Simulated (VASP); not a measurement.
# GaGe3 (Pm-3m) in VASP: a series of runs

Aim: see how the results for GaGe3 move with the level of theory and the settings. Levels: RPBE, LDA. Tasks: single point.

Everything below comes from runs of VASP 6.6.1. Logs are shortened: lines on timing, memory, paths and dates and some standing lists are left out, and cuts for length are marked.

### Step 1. The cell of the first run

Symmetry: Pm-3m, No. 221, cubic system. Conventional cell: a = 4.278 Å, b = 4.278 Å, c = 4.278 Å, α = 90.00°, β = 90.00°, γ = 90.00°. Ga (site symmetry m-3m) has 12 Ge at 3.03 Å within 4.0 Å. Ge (site symmetry 4/mmm) has 4 Ga at 3.03 Å and 8 Ge at 3.03 Å within 4.0 Å.

### Step 2. Single point, RPBE

Input file INCAR:

```
SYSTEM = GaGe3
ALGO = Normal
EDIFF = 1E-6
ENCUT = 500
GGA = RP
GGA_COMPAT = .FALSE.
ISIF = 2
ISMEAR = 1
LASPH = .TRUE.
LCHARG = .FALSE.
LREAL = .FALSE.
LWAVE = .FALSE.
NBANDS = 36
NELM = 120
PREC = Accurate
SIGMA = 0.1
```

Input file KPOINTS:

```
k-points
0
G
  6 6 6
  0 0 0
```

Input file POSCAR:

```
GaGe3
1.0
    4.2784660000      0.0000000000      0.0000000000
    0.0000000000      4.2784660000      0.0000000000
    0.0000000000      0.0000000000      4.2784660000
Ga Ge
1 3
Direct
    0.0000000000      0.0000000000      0.0000000000
    0.0000000000      0.5000000000      0.5000000000
    0.5000000000      0.0000000000      0.5000000000
    0.5000000000      0.5000000000      0.0000000000
```

Potentials or basis: VASP PAW PBE potentials, release 64 (Ga_d, Ge_d).

Launch:

```bash
$ cat potpaw_PBE.64/Ga_d/POTCAR potpaw_PBE.64/Ge_d/POTCAR > POTCAR
$ mpirun -np 1 vasp_std > vasp.out
```

OUTCAR:

```text
SYSTEM = GaGe3
   EDIFF = 1E-6
   ENCUT = 500
   GGA = RP
   ISIF = 2
   ISMEAR = 1
   LASPH = .TRUE.
   LREAL = .FALSE.
   NELM = 120
   PREC = Accurate

 ion  position               nearest neighbor table
   1  0.000  0.000  0.000-
   2  0.000  0.500  0.500-
   3  0.500  0.000  0.500-
   4  0.500  0.500  0.000-

  LATTYP: Found a simple cubic cell.
 ALAT       =     4.2784660000

  Lattice vectors:

 A1 = (   4.2784660000,   0.0000000000,   0.0000000000)
 A2 = (   0.0000000000,   4.2784660000,   0.0000000000)
 A3 = (   0.0000000000,   0.0000000000,   4.2784660000)

Analysis of symmetry for initial positions (statically):
=====================================================================
 Subroutine PRICEL returns:
 Original cell was already a primitive cell.

 Routine SETGRP: Setting up the symmetry group for a
 simple cubic supercell.

 Subroutine GETGRP returns: Found 48 space group operations
 (whereof 48 operations were pure point group operations)
 out of a pool of 48 trial point group operations.

The static configuration has the point symmetry O_h .

Analysis of symmetry for dynamics (positions and initial velocities):
=====================================================================
 Subroutine PRICEL returns:
 Original cell was already a primitive cell.

 Routine SETGRP: Setting up the symmetry group for a
 simple cubic supercell.

 Subroutine GETGRP returns: Found 48 space group operations
 (whereof 48 operations were pure point group operations)
 out of a pool of 48 trial point group operations.

The dynamic configuration has the point symmetry O_h .

 Subroutine INISYM returns: Found 48 space group operations
 (whereof 48 operations are pure point group operations),
 and found     1 'primitive' translations

----------------------------------------------------------------------------------------

                                     Primitive cell

  volume of cell :      78.3185

  direct lattice vectors                    reciprocal lattice vectors
     4.278466000  0.000000000  0.000000000     0.233728631  0.000000000  0.000000000
     0.000000000  4.278466000  0.000000000     0.000000000  0.233728631  0.000000000
     0.000000000  0.000000000  4.278466000     0.000000000  0.000000000  0.233728631

  length of vectors
     4.278466000  4.278466000  4.278466000     0.233728631  0.233728631  0.233728631

  position of ions in fractional coordinates (direct lattice)
     0.000000000  0.000000000  0.000000000
     0.000000000  0.500000000  0.500000000
     0.500000000  0.000000000  0.500000000
     0.500000000  0.500000000  0.000000000

  ion indices of the primitive-cell ions
   primitive index   ion index
                 1           1
                 2           2
                 3           3
                 4           4

----------------------------------------------------------------------------------------

 KPOINTS: k-points

Automatic generation of k-mesh.
 Grid dimensions read from file:
 generate k-points for:    6    6    6

 Generating k-lattice:

  Cartesian coordinates                     Fractional coordinates (reciprocal lattice)
     0.038954772  0.000000000  0.000000000     0.166666667  0.000000000  0.000000000
     0.000000000  0.038954772  0.000000000     0.000000000  0.166666667  0.000000000
     0.000000000  0.000000000  0.038954772     0.000000000  0.000000000  0.166666667

  Length of vectors
     0.038954772  0.038954772  0.038954772

  Shift w.r.t. Gamma in fractional coordinates (k-lattice)
     0.000000000  0.000000000  0.000000000

 Subroutine IBZKPT returns following result:
 ===========================================

 Found     20 irreducible k-points:

 Following reciprocal coordinates:
            Coordinates               Weight
  0.000000  0.000000  0.000000      1.000000
  0.166667  0.000000  0.000000      6.000000
  0.333333  0.000000  0.000000      6.000000
  0.500000  0.000000  0.000000      3.000000
  0.166667  0.166667  0.000000     12.000000
  0.333333  0.166667  0.000000     24.000000
[... 12 lines left out ...]
  0.500000  0.500000  0.333333      6.000000
  0.500000  0.500000  0.500000      1.000000
   k-points           NKPTS =     20   k-points in BZ     NKDIM =     20   number of bands    NBANDS=     36
   number of dos      NEDOS =    301   number of ions     NIONS =      4
   total plane-waves  NPLWV =  32768
   dimension x,y,z NGX =    32 NGY =   32 NGZ =   32
   dimension x,y,z NGXF=    64 NGYF=   64 NGZF=   64
   ions per type =               1   3
   NGX,Y,Z   is equivalent  to a cutoff of  12.43, 12.43, 12.43 a.u.
   NGXF,Y,Z  is equivalent  to a cutoff of  24.87, 24.87, 24.87 a.u.
 SYSTEM =  GaGe3
   PREC   = accura    normal or accurate (medium, high low for compatibility)
   ISTART =      0    job   : 0-new  1-cont  2-samecut
   ICHARG =      2    charge: 1-file 2-atom 10-const
   ISPIN  =      1    spin polarized calculation?
   LNONCOLLINEAR =      F non collinear calculations
   LSORBIT =      F    spin-orbit coupling
   LASPH  =      T    aspherical Exc in radial PAW
   ENCUT  =  500.0 eV  36.75 Ry    6.06 a.u.   7.80  7.80  7.80*2*pi/ulx,y,z
   NELM   =    120;   NELMIN=  2; NELMDL= -5     # of ELM steps
   EDIFF  = 0.1E-05   stopping-criterion for ELM
   LREAL  =      F    real-space projection
   EDIFFG = 0.1E-04   stopping-criterion for IOM
   NSW    =      0    number of steps for IOM
   IBRION =     -1    ionic relax: 0-MD 1-quasi-New 2-CG
   NFREE  =      0    steps in history (QN), initial steepest desc. (CG)
   ISIF   =      2    stress and relaxation
   ISYM   =      2    0-nonsym 1-usesym 2-fastsym
   POTIM  = 0.5000    time-step for ionic-motion
   TEBEG  =    0.0;   TEEND  =   0.0 temperature during run
   PSTRESS=    0.0 pullay stress
   NELECT =      55.0000    total number of electrons
   NUPDOWN=      -1.0000    fix difference up-down
   EMIN   =  10.00;   EMAX   =-10.00  energy-range for DOS
   EFERMI =   0.00;   METHOD = LEGACY
   ISMEAR =     1;   SIGMA  =   0.10  broadening in eV -4-tet -1-fermi 0-gaus
   EFERMI_NEDOS =   21; number of points for ismear=-14 and -15
   IALGO  =     38    algorithm
   IMIX   =      4    mixing-type and parameters
     AMIX     =   0.40;   BMIX     =  1.00
     AMIX_MAG =   1.60;   BMIX_MAG =  1.00
  volume/ion in A,a.u.               =      19.58       132.13
  Fermi-wavevector in a.u.,A,eV,Ry     =   1.455150  2.749834 28.809797  2.117460
  Thomas-Fermi vector in A             =   2.572218
   LORBIT       =      0    0 simple, 1 ext, 2 COOP (PROOUT), +10 PAW based schemes
   GGA     = RP    functional components
   LHFCALC =     F    Hartree Fock is set to
   AEXX    =    0.0000 exact exchange contribution
   IVDW    =     0    specifies the selected vdW correction
   LEPSILON=     F    determine dielectric tensor
   LRPA    =     F    only Hartree local field effects (RPA)
 non-spin polarized calculation
 Methfessel and Paxton  Order N= 1 SIGMA  =   0.10
  energy-cutoff  :      500.00
  volume of cell :       78.32
 maximum number of plane-waves:      2008
 NGX is ok and might be reduce to    32

 number of electron      54.9999920 magnetization

 Free energy of the ion-electron system (eV)
  ---------------------------------------------------
  ext. energy  EPLUGINS =         0.00000000
  ---------------------------------------------------
  free energy    TOTEN  =       -13.96244263 eV

  energy without entropy =      -13.96215051  energy(sigma->0) =      -13.96234526

 E-fermi :   6.2423     XC(G=0): -10.9337

 val. band max:        6.2323256558   @ k =   0.3333   0.0000   0.0000
 cond. band min:       6.2890819579   @ k =   0.5000   0.5000   0.0000
 fundamental gap:      0.0567563020
 Fermi energy:         6.2422810152

 k-point     1 :       0.0000    0.0000    0.0000
  band No.  band energies     occupation
      1     -18.6077      2.00000
      2     -18.6077      2.00000
      3     -18.6077      2.00000
      4     -18.5983      2.00000
      5     -18.5636      2.00000
      6     -18.5636      2.00000
[... 28 lines left out ...]
     35      12.8773      0.00000
     36      13.2080      0.00000

 k-point     2 :       0.1667    0.0000    0.0000
  band No.  band energies     occupation
      1     -18.6066      2.00000
      2     -18.5999      2.00000
      3     -18.5999      2.00000
      4     -18.5932      2.00000
      5     -18.5630      2.00000
      6     -18.5592      2.00000
[... 28 lines left out ...]
     35      13.4114      0.00000
     36      14.3326      0.00000

 k-point     3 :       0.3333    0.0000    0.0000
  band No.  band energies     occupation
      1     -18.6043      2.00000
      2     -18.5807      2.00000
      3     -18.5784      2.00000
      4     -18.5784      2.00000
      5     -18.5614      2.00000
      6     -18.5479      2.00000
[... 28 lines left out ...]
     35      13.1370      0.00000
     36      13.1372      0.00000

 k-point     4 :       0.5000    0.0000    0.0000
  band No.  band energies     occupation
      1     -18.6030      2.00000
      2     -18.5719      2.00000
      3     -18.5596      2.00000
      4     -18.5546      2.00000
      5     -18.5546      2.00000
      6     -18.5436      2.00000
[... 28 lines left out ...]
     35      12.0659      0.00000
     36      12.0659      0.00000

 k-point     5 :       0.1667    0.1667    0.0000
  band No.  band energies     occupation
      1     -18.6009      2.00000
      2     -18.5968      2.00000
      3     -18.5958      2.00000
      4     -18.5870      2.00000
      5     -18.5607      2.00000
      6     -18.5560      2.00000
[... 499 lines left out ...]
 k-point    18 :       0.5000    0.3333    0.3333
  band No.  band energies     occupation
      1     -18.5796      2.00000
      2     -18.5722      2.00000
      3     -18.5716      2.00000
      4     -18.5690      2.00000
      5     -18.5683      2.00000
      6     -18.5664      2.00000
[... 28 lines left out ...]
     35      13.4223      0.00000
     36      13.8067      0.00000

 k-point    19 :       0.5000    0.5000    0.3333
  band No.  band energies     occupation
      1     -18.5753      2.00000
      2     -18.5753      2.00000
      3     -18.5741      2.00000
      4     -18.5704      2.00000
      5     -18.5692      2.00000
      6     -18.5692      2.00000
[... 28 lines left out ...]
     35      14.3330      0.00000
     36      14.3330      0.00000

 k-point    20 :       0.5000    0.5000    0.5000
  band No.  band energies     occupation
      1     -18.5772      2.00000
      2     -18.5772      2.00000
      3     -18.5772      2.00000
      4     -18.5736      2.00000
      5     -18.5719      2.00000
      6     -18.5719      2.00000
[... 28 lines left out ...]
     35      14.8262      0.00000
     36      14.8262      0.00000

------------------------ aborting loop because EDIFF is reached ----------------------------------------

  FORCE on cell =-STRESS in cart. coord.  units (eV):
  Direction    XX          YY          ZZ          XY          YZ          ZX
  --------------------------------------------------------------------------------------
  -------------------------------------------------------------------------------------
  Total        0.7082871      0.7082871      0.7082871      0.0000000      0.0000000      0.0000000
  in kB       14.4895762     14.4895762     14.4895762      0.0000000      0.0000000      0.0000000
  external PRESSURE =      14.4895762 kB  Pullay stress =       0.0000000 kB

 VOLUME and BASIS-vectors are now :
 -----------------------------------------------------------------------------
  energy-cutoff  :      500.00
  volume of cell :       78.32
      direct lattice vectors                 reciprocal lattice vectors
     4.278466000  0.000000000  0.000000000     0.233728631  0.000000000  0.000000000
     0.000000000  4.278466000  0.000000000     0.000000000  0.233728631  0.000000000
     0.000000000  0.000000000  4.278466000     0.000000000  0.000000000  0.233728631

 POSITION                                       TOTAL-FORCE (eV/Angst)
 -----------------------------------------------------------------------------------
      0.00000      0.00000      0.00000         0.000000      0.000000      0.000000
      0.00000      2.13923      2.13923         0.000000      0.000000      0.000000
      2.13923      0.00000      2.13923         0.000000      0.000000      0.000000
      2.13923      2.13923      0.00000         0.000000      0.000000      0.000000
 -----------------------------------------------------------------------------------
    total drift:                                0.000000     -0.000000     -0.000000

  FREE ENERGIE OF THE ION-ELECTRON SYSTEM (eV)
  ---------------------------------------------------
  free  energy   TOTEN  =       -13.9624426333 eV

  energy  without entropy=      -13.9621505147  energy(sigma->0) =      -13.96234526
```

Run time: 35 s. Hardware: 1 thread of Intel Xeon 8481C, shared host; peak memory 0.2 GiB.

Results:

```
Free energy            : -13.9624 eV
Pressure               : 1.4 GPa
Band gap on the k mesh : zero (an odd number of electrons rules out a gap without spin polarisation)
```

Caveat: the PAW data sets were made with another functional, which shifts forces and pressure a little; an odd number of electrons without spin polarisation forces a metal; a magnetic or distorted state may lie lower.

### Step 3. Single point, LDA

Input file INCAR:

```
ALGO = Normal ; EDIFF = 1E-6
ENCUT = 500 ; GGA = CA
GGA_COMPAT = F ; ISIF = 2
ISMEAR = 1 ; LASPH = T
LCHARG = F ; LREAL = F
LWAVE = F ; NBANDS = 36
NELM = 120 ; PREC = Accurate
SIGMA = 0.1
```

Input file KPOINTS:

```
k-points
0
Gamma
  6 6 6
```

POSCAR is that of step 2.

Potentials or basis: VASP PAW LDA potentials, release 64 (Ga_d, Ge_d).

Launch:

```bash
$ cat potpaw_LDA.64/Ga_d/POTCAR potpaw_LDA.64/Ge_d/POTCAR > POTCAR
$ mpirun -np 1 vasp_std > vasp.out
```

OUTCAR:

```text
EDIFF = 1E-6
   ENCUT = 500
   GGA = CA
   ISIF = 2
   ISMEAR = 1
   LASPH = T
   LREAL = F
   NELM = 120
   PREC = Accurate

 ion  position               nearest neighbor table
   1  0.000  0.000  0.000-
   2  0.000  0.500  0.500-
   3  0.500  0.000  0.500-
   4  0.500  0.500  0.000-

  LATTYP: Found a simple cubic cell.
 ALAT       =     4.2784660000

  Lattice vectors:

 A1 = (   4.2784660000,   0.0000000000,   0.0000000000)
 A2 = (   0.0000000000,   4.2784660000,   0.0000000000)
 A3 = (   0.0000000000,   0.0000000000,   4.2784660000)

Analysis of symmetry for initial positions (statically):
=====================================================================
 Subroutine PRICEL returns:
 Original cell was already a primitive cell.

 Routine SETGRP: Setting up the symmetry group for a
 simple cubic supercell.

 Subroutine GETGRP returns: Found 48 space group operations
 (whereof 48 operations were pure point group operations)
 out of a pool of 48 trial point group operations.

The static configuration has the point symmetry O_h .

Analysis of symmetry for dynamics (positions and initial velocities):
=====================================================================
 Subroutine PRICEL returns:
 Original cell was already a primitive cell.

 Routine SETGRP: Setting up the symmetry group for a
 simple cubic supercell.

 Subroutine GETGRP returns: Found 48 space group operations
 (whereof 48 operations were pure point group operations)
 out of a pool of 48 trial point group operations.

The dynamic configuration has the point symmetry O_h .

 Subroutine INISYM returns: Found 48 space group operations
 (whereof 48 operations are pure point group operations),
 and found     1 'primitive' translations

[... 108 lines left out ...]
   ISMEAR =     1;   SIGMA  =   0.10  broadening in eV -4-tet -1-fermi 0-gaus
   EFERMI_NEDOS =   21; number of points for ismear=-14 and -15
   IALGO  =     38    algorithm
   IMIX   =      4    mixing-type and parameters
     AMIX     =   0.40;   BMIX     =  1.00
     AMIX_MAG =   1.60;   BMIX_MAG =  1.00
  volume/ion in A,a.u.               =      19.58       132.13
  Fermi-wavevector in a.u.,A,eV,Ry     =   1.455150  2.749834 28.809797  2.117460
  Thomas-Fermi vector in A             =   2.572218
   LORBIT       =      0    0 simple, 1 ext, 2 COOP (PROOUT), +10 PAW based schemes
   GGA     = CA    functional components
   LHFCALC =     F    Hartree Fock is set to
   AEXX    =    0.0000 exact exchange contribution
   IVDW    =     0    specifies the selected vdW correction
   LEPSILON=     F    determine dielectric tensor
   LRPA    =     F    only Hartree local field effects (RPA)
 non-spin polarized calculation
 Methfessel and Paxton  Order N= 1 SIGMA  =   0.10
  energy-cutoff  :      500.00
  volume of cell :       78.32
 maximum number of plane-waves:      2008
 NGX is ok and might be reduce to    32

 number of electron      54.9999920 magnetization

 Free energy of the ion-electron system (eV)
  ---------------------------------------------------
  ext. energy  EPLUGINS =         0.00000000
  ---------------------------------------------------
  free energy    TOTEN  =       -18.04327948 eV

  energy without entropy =      -18.04548209  energy(sigma->0) =      -18.04401368

 E-fermi :   5.8376     XC(G=0): -11.3268

 val. band max:        5.7654508304   @ k =   0.1667   0.1667   0.0000
 cond. band min:       5.8563695582   @ k =   0.3333   0.0000   0.0000
 fundamental gap:      0.0909187278
 Fermi energy:         5.8375517936

 k-point     1 :       0.0000    0.0000    0.0000
  band No.  band energies     occupation
      1     -19.0075      2.00000
      2     -19.0075      2.00000
      3     -19.0075      2.00000
      4     -18.9971      2.00000
      5     -18.9627      2.00000
      6     -18.9627      2.00000
[... 769 lines left out ...]
     35      14.2574      0.00000
     36      14.2574      0.00000

------------------------ aborting loop because EDIFF is reached ----------------------------------------

  FORCE on cell =-STRESS in cart. coord.  units (eV):
  Direction    XX          YY          ZZ          XY          YZ          ZX
  --------------------------------------------------------------------------------------
  -------------------------------------------------------------------------------------
  Total       -2.3630513     -2.3630513     -2.3630513      0.0000000      0.0000000     -0.0000000
  in kB      -48.3414278    -48.3414278    -48.3414278      0.0000000      0.0000000     -0.0000000
  external PRESSURE =     -48.3414278 kB  Pullay stress =       0.0000000 kB

 VOLUME and BASIS-vectors are now :
 -----------------------------------------------------------------------------
  energy-cutoff  :      500.00
  volume of cell :       78.32
      direct lattice vectors                 reciprocal lattice vectors
     4.278466000  0.000000000  0.000000000     0.233728631  0.000000000  0.000000000
     0.000000000  4.278466000  0.000000000     0.000000000  0.233728631  0.000000000
     0.000000000  0.000000000  4.278466000     0.000000000  0.000000000  0.233728631

 POSITION                                       TOTAL-FORCE (eV/Angst)
 -----------------------------------------------------------------------------------
      0.00000      0.00000      0.00000         0.000000      0.000000      0.000000
      0.00000      2.13923      2.13923         0.000000      0.000000      0.000000
      2.13923      0.00000      2.13923         0.000000      0.000000      0.000000
      2.13923      2.13923      0.00000         0.000000      0.000000      0.000000
 -----------------------------------------------------------------------------------
    total drift:                                0.000000     -0.000000     -0.000000

  FREE ENERGIE OF THE ION-ELECTRON SYSTEM (eV)
  ---------------------------------------------------
  free  energy   TOTEN  =       -18.0432794768 eV

  energy  without entropy=      -18.0454820887  energy(sigma->0) =      -18.04401368
```

stdout:

```text
POSCAR found type information on POSCAR GaGe
 POSCAR found :  2 types and       4 ions
 scaLAPACK will be used
 LDA part: xc-table for (Slater(with rela. corr.)+CA(PZ))
 , standard interpolation
 POSCAR, INCAR and KPOINTS ok, starting setup
 FFT: planning ... GRIDC
 FFT: planning ... GRID_SOFT
 FFT: planning ... GRID
 WAVECAR not read
 entering main loop
```

Run time: 31 s. Hardware: 1 thread of Intel Xeon 8481C, shared host; peak memory 0.18 GiB.

Results:

```
Free energy            : -18.0433 eV
Pressure               : -4.8 GPa
Band gap on the k mesh : zero (an odd number of electrons rules out a gap without spin polarisation)
```

Caveat: the cell stands under tension; an odd number of electrons without spin polarisation forces a metal; a magnetic or distorted state may lie lower.

The gap in the log of VASP goes by the Fermi energy; the results here count the filled bands.